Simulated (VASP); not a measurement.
# TiMoSe3 (R-3m) in VASP: single point with PBE

Aim: the single point of TiMoSe3 with PBE.

Program: VASP 6.6.1. These are calculated values, not measurements. Logs are shortened: lines on timing, memory, paths and dates and some standing lists are left out, and cuts for length are marked.

### 1 The cell of the first run

Symmetry: R-3m, No. 166, trigonal system. The conventional cell has a = 5.923 Å, b = 5.923 Å, c = 11.819 Å, α = 90.00°, β = 90.00°, γ = 120.00°. Ti (site symmetry -3m) has 6 Se at 2.96 Å and 6 Mo at 3.95 Å within 4.0 Å. Mo (site symmetry -3m) has 6 Se at 2.61 Å within 3.4 Å. Se (site symmetry 2/m) has 2 Mo at 2.61 Å and 4 Se at 2.96 Å and 2 Ti at 2.96 Å within 3.4 Å.

The cell was generated, and may not be a known phase.

### 2 Single point, PBE, collinear spin

Input file INCAR:

```
SYSTEM = TiMoSe3
PREC     = Accurate       ! precision mode
ENCUT    = 500            ! plane-wave cutoff, eV
EDIFF    = 1E-6           ! SCF threshold, eV
ISMEAR   = 0              ! smearing method
SIGMA    = 0.15           ! smearing width, eV
LREAL    = .FALSE.        ! projectors in reciprocal space
LASPH    = .TRUE.         ! aspherical terms in the spheres
NELM     = 200            ! most SCF steps
ALGO     = Normal         ! electronic algorithm
ISIF     = 2              ! what is computed and relaxed
LWAVE    = .FALSE.        ! write WAVECAR
LCHARG   = .FALSE.        ! write CHGCAR
ISPIN    = 2              ! spin polarisation
MAGMOM   = 1 1 0 0 0      ! initial moments
LORBIT   = 11             ! projections on sites
LMAXMIX  = 4              ! l up to which the mixer works
GGA      = PE             ! functional
NBANDS   = 34             ! bands
GGA_COMPAT= .FALSE.
```

Input file KPOINTS:

```
Automatic mesh
0
G
  3 3 3
  0 0 0
```

Input file POSCAR:

```
TiMoSe3
1.0
    2.9614147729      1.7097736147      3.9398253966
   -2.9614147729      1.7097736147      3.9398253966
    0.0000000000     -3.4195472342      3.9398253945
Ti Mo Se
1 1 3
Direct
    0.0000000000      0.0000000000      0.0000000000
    0.5000000000      0.5000000000      0.5000000000
    0.5000000000      0.5000000000      0.0000000000
    0.0000000000      0.5000000000      0.5000000000
    0.5000000000      0.0000000000      0.5000000000
```

Potentials or basis: VASP PAW PBE potentials, release 64 (Ti_sv, Mo_sv, Se).

On the command line:

```bash
> cat potpaw_PBE.64/Ti_sv/POTCAR potpaw_PBE.64/Mo_sv/POTCAR potpaw_PBE.64/Se/POTCAR > POTCAR
> mpirun -np 1 vasp_std > vasp.out
```

OUTCAR:

```text
SYSTEM = TiMoSe3
   PREC = Accurate
   ENCUT = 500
   EDIFF = 1E-6
   ISMEAR = 0
   LREAL = .FALSE.
   LASPH = .TRUE.
   NELM = 200
   ISIF = 2
   ISPIN = 2
   LORBIT = 11
   GGA = PE

 ion  position               nearest neighbor table
   1  0.000  0.000  0.000-
   2  0.500  0.500  0.500-   3 2.61   3 2.61   5 2.61   4 2.61   5 2.61   4 2.61
   3  0.500  0.500  0.000-   2 2.61   2 2.61
   4  0.000  0.500  0.500-   2 2.61   2 2.61
   5  0.500  0.000  0.500-   2 2.61   2 2.61

  LATTYP: Found a trigonal (rhomboedric) cell.
 ALAT       =     5.2168503358
 COS(alpha) =     0.3555166270

  Lattice vectors:

 A1 = (   2.9614147729,   1.7097736147,   3.9398253966)
 A2 = (  -2.9614147729,   1.7097736147,   3.9398253966)
 A3 = (   0.0000000000,  -3.4195472342,   3.9398253945)

Analysis of symmetry for initial positions (statically):
=====================================================================
 Subroutine PRICEL returns:
 Original cell was already a primitive cell.

 Routine SETGRP: Setting up the symmetry group for a
 trigonal (rhombohedral) supercell.

 Subroutine GETGRP returns: Found 12 space group operations
 (whereof 12 operations were pure point group operations)
 out of a pool of 12 trial point group operations.

The static configuration has the point symmetry D_3d.

Analysis of symmetry for dynamics (positions and initial velocities):
=====================================================================
 Subroutine PRICEL returns:
 Original cell was already a primitive cell.

 Routine SETGRP: Setting up the symmetry group for a
 trigonal (rhombohedral) supercell.

 Subroutine GETGRP returns: Found 12 space group operations
 (whereof 12 operations were pure point group operations)
 out of a pool of 12 trial point group operations.

The dynamic configuration has the point symmetry D_3d.

Analysis of structural, dynamic, and magnetic symmetry:
=====================================================================
 Subroutine PRICEL returns:
 Original cell was already a primitive cell.

 Routine SETGRP: Setting up the symmetry group for a
 trigonal (rhombohedral) supercell.

 Subroutine GETGRP returns: Found 12 space group operations
 (whereof 12 operations were pure point group operations)
 out of a pool of 12 trial point group operations.

The overall configuration has the point symmetry D_3d.

 Subroutine INISYM returns: Found 12 space group operations
 (whereof 12 operations are pure point group operations),
 and found     1 'primitive' translations

----------------------------------------------------------------------------------------

                                     Primitive cell

  volume of cell :     119.6923

  direct lattice vectors                    reciprocal lattice vectors
     2.961414773  1.709773615  3.939825397     0.168838220  0.097478792  0.084606118
    -2.961414773  1.709773615  3.939825397    -0.168838220  0.097478792  0.084606118
     0.000000000 -3.419547234  3.939825395     0.000000000 -0.194957584  0.084606118

  length of vectors
     5.216850336  5.216850336  5.216850336     0.212524480  0.212524480  0.212524480

  position of ions in fractional coordinates (direct lattice)
     0.000000000  0.000000000  0.000000000
     0.500000000  0.500000000  0.500000000
     0.500000000  0.500000000  0.000000000
     0.000000000  0.500000000  0.500000000
     0.500000000  0.000000000  0.500000000

  ion indices of the primitive-cell ions
   primitive index   ion index
                 1           1
                 2           2
                 3           3
                 4           4
                 5           5

----------------------------------------------------------------------------------------

 KPOINTS: Automatic mesh

Automatic generation of k-mesh.
 Grid dimensions read from file:
 generate k-points for:    3    3    3

 Generating k-lattice:

  Cartesian coordinates                     Fractional coordinates (reciprocal lattice)
     0.056279407  0.032492931  0.028202039     0.333333333  0.000000000  0.000000000
    -0.056279407  0.032492931  0.028202039     0.000000000  0.333333333  0.000000000
     0.000000000 -0.064985861  0.028202039     0.000000000  0.000000000  0.333333333

  Length of vectors
     0.070841493  0.070841493  0.070841493

  Shift w.r.t. Gamma in fractional coordinates (k-lattice)
     0.000000000  0.000000000  0.000000000

 Subroutine IBZKPT returns following result:
 ===========================================

 Found      6 irreducible k-points:

 Following reciprocal coordinates:
            Coordinates               Weight
  0.000000  0.000000  0.000000      1.000000
  0.333333  0.000000  0.000000      6.000000
  0.333333  0.333333  0.000000      6.000000
 -0.333333  0.333333  0.000000      6.000000
  0.333333  0.333333  0.333333      2.000000
 -0.333333  0.333333  0.333333      6.000000
   k-points           NKPTS =      6   k-points in BZ     NKDIM =      6   number of bands    NBANDS=     34
   number of dos      NEDOS =    301   number of ions     NIONS =      5
   total plane-waves  NPLWV =  64000
   dimension x,y,z NGX =    40 NGY =   40 NGZ =   40
   dimension x,y,z NGXF=    80 NGYF=   80 NGZF=   80
   ions per type =               1   1   3
   NGX,Y,Z   is equivalent  to a cutoff of  12.75, 12.75, 12.75 a.u.
   NGXF,Y,Z  is equivalent  to a cutoff of  25.49, 25.49, 25.49 a.u.
 SYSTEM =  TiMoSe3
   PREC   = accura    normal or accurate (medium, high low for compatibility)
   ISTART =      0    job   : 0-new  1-cont  2-samecut
   ICHARG =      2    charge: 1-file 2-atom 10-const
   ISPIN  =      2    spin polarized calculation?
   LNONCOLLINEAR =      F non collinear calculations
   LSORBIT =      F    spin-orbit coupling
   LASPH  =      T    aspherical Exc in radial PAW
   ENCUT  =  500.0 eV  36.75 Ry    6.06 a.u.   9.51  9.51  9.51*2*pi/ulx,y,z
   NELM   =    200;   NELMIN=  2; NELMDL= -5     # of ELM steps
   EDIFF  = 0.1E-05   stopping-criterion for ELM
   LREAL  =      F    real-space projection
   EDIFFG = 0.1E-04   stopping-criterion for IOM
   NSW    =      0    number of steps for IOM
   IBRION =     -1    ionic relax: 0-MD 1-quasi-New 2-CG
   NFREE  =      0    steps in history (QN), initial steepest desc. (CG)
   ISIF   =      2    stress and relaxation
   ISYM   =      2    0-nonsym 1-usesym 2-fastsym
   POTIM  = 0.5000    time-step for ionic-motion
   TEBEG  =    0.0;   TEEND  =   0.0 temperature during run
   PSTRESS=    0.0 pullay stress
   NELECT =      44.0000    total number of electrons
   NUPDOWN=      -1.0000    fix difference up-down
   EMIN   =  10.00;   EMAX   =-10.00  energy-range for DOS
   EFERMI =   0.00;   METHOD = LEGACY
   ISMEAR =     0;   SIGMA  =   0.15  broadening in eV -4-tet -1-fermi 0-gaus
   EFERMI_NEDOS =   21; number of points for ismear=-14 and -15
   IALGO  =     38    algorithm
   IMIX   =      4    mixing-type and parameters
     AMIX     =   0.40;   BMIX     =  1.00
     AMIX_MAG =   1.60;   BMIX_MAG =  1.00
  volume/ion in A,a.u.               =      23.94       161.54
  Fermi-wavevector in a.u.,A,eV,Ry     =   1.172745  2.216167 18.712521  1.375332
  Thomas-Fermi vector in A             =   2.309169
   LORBIT       =     11    0 simple, 1 ext, 2 COOP (PROOUT), +10 PAW based schemes
   GGA     = PE    functional components
   LHFCALC =     F    Hartree Fock is set to
   AEXX    =    0.0000 exact exchange contribution
   IVDW    =     0    specifies the selected vdW correction
   LEPSILON=     F    determine dielectric tensor
   LRPA    =     F    only Hartree local field effects (RPA)
 spin polarized calculation
 Gauss-broadening in eV      SIGMA  =   0.15
  energy-cutoff  :      500.00
  volume of cell :      119.69
 maximum number of plane-waves:      3049
 NGX is ok and might be reduce to    40

 number of electron      43.9999996 magnetization       0.7834401

 Free energy of the ion-electron system (eV)
  ---------------------------------------------------
  ext. energy  EPLUGINS =         0.00000000
  ---------------------------------------------------
  free energy    TOTEN  =       -27.10982505 eV

  energy without entropy =      -27.03645869  energy(sigma->0) =      -27.07314187

 E-fermi :   5.4386     XC(G=0):  -9.7297

 val. band max:        5.4364078501   @ k =   0.3333   0.3333   0.3333
 cond. band min:       5.4438146557   @ k =  -0.3333   0.3333   0.3333
 fundamental gap:      0.0074068057
 Fermi energy:         5.4385966880

 spin component 1

 k-point     1 :       0.0000    0.0000    0.0000
  band No.  band energies     occupation
      1     -56.2218      1.00000
      2     -51.1976      1.00000
      3     -30.5244      1.00000
      4     -30.4005      1.00000
      5     -30.4005      1.00000
      6     -27.6355      1.00000
[... 211 lines left out ...]
     33      11.3912      0.00000
     34      11.7656      0.00000
 Fermi energy:         5.4385966880

 spin component 2

 k-point     1 :       0.0000    0.0000    0.0000
  band No.  band energies     occupation
      1     -54.8618      1.00000
      2     -52.6369      1.00000
      3     -29.1787      1.00000
      4     -28.9373      1.00000
      5     -28.9373      1.00000
      6     -28.9070      1.00000
[... 211 lines left out ...]
     33      11.1802      0.00000
     34      12.0026      0.00000

------------------------ aborting loop because EDIFF is reached ----------------------------------------

  FORCE on cell =-STRESS in cart. coord.  units (eV):
  Direction    XX          YY          ZZ          XY          YZ          ZX
  --------------------------------------------------------------------------------------
  -------------------------------------------------------------------------------------
  Total       -1.4220263     -1.4220263     -0.9213884      0.0000000     -0.0000000     -0.0000000
  in kB      -19.0349677    -19.0349677    -12.3335256      0.0000000     -0.0000000     -0.0000000
  external PRESSURE =     -16.8011537 kB  Pullay stress =       0.0000000 kB

 VOLUME and BASIS-vectors are now :
 -----------------------------------------------------------------------------
  energy-cutoff  :      500.00
  volume of cell :      119.69
      direct lattice vectors                 reciprocal lattice vectors
     2.961414773  1.709773615  3.939825397     0.168838220  0.097478792  0.084606118
    -2.961414773  1.709773615  3.939825397    -0.168838220  0.097478792  0.084606118
     0.000000000 -3.419547234  3.939825395     0.000000000 -0.194957584  0.084606118

 POSITION                                       TOTAL-FORCE (eV/Angst)
 -----------------------------------------------------------------------------------
      0.00000      0.00000      0.00000        -0.000000     -0.000000      0.000000
      0.00000     -0.00000      5.90974         0.000000     -0.000000      0.000000
      0.00000      1.70977      3.93983        -0.000000      0.000000     -0.000000
     -1.48071     -0.85489      3.93983         0.000000      0.000000      0.000000
      1.48071     -0.85489      3.93983        -0.000000      0.000000     -0.000000
 -----------------------------------------------------------------------------------
    total drift:                               -0.000000      0.000000     -0.000000

  FREE ENERGIE OF THE ION-ELECTRON SYSTEM (eV)
  ---------------------------------------------------
  free  energy   TOTEN  =       -27.1098250465 eV

  energy  without entropy=      -27.0364586854  energy(sigma->0) =      -27.07314187

 total charge

# of ion       s       p       d       tot
------------------------------------------
    1        2.101   5.992   1.949  10.041
    2        2.197   6.102   4.016  12.315
    3        1.483   2.258   0.063   3.804
    4        1.483   2.258   0.063   3.804
    5        1.483   2.258   0.063   3.804
--------------------------------------------------
tot          8.746  18.867   6.155  33.768

 magnetization (x)

# of ion       s       p       d       tot
------------------------------------------
    1       -0.026  -0.003  -1.431  -1.461
    2        0.020   0.015   2.059   2.094
    3        0.003   0.046   0.007   0.055
    4        0.003   0.046   0.007   0.055
    5        0.003   0.046   0.007   0.055
--------------------------------------------------
tot          0.002   0.148   0.649   0.798
```

It took 2.7 min on 1 thread of Intel Xeon 8481C, shared host; peak memory 0.3 GiB.

Results:

```
Free energy                                           : -27.1098 eV
Pressure                                              : -1.7 GPa
Net moment                                            : 0.78 μB per cell
Site moments                                          : Ti -1.46; Mo +2.09; Se +0.06 μB
Valence electrons inside the program's atomic spheres : Ti 10.04; Mo 12.31; Se 3.80
```

Caveat: the k points lie up to 0.45 Å⁻¹ apart.
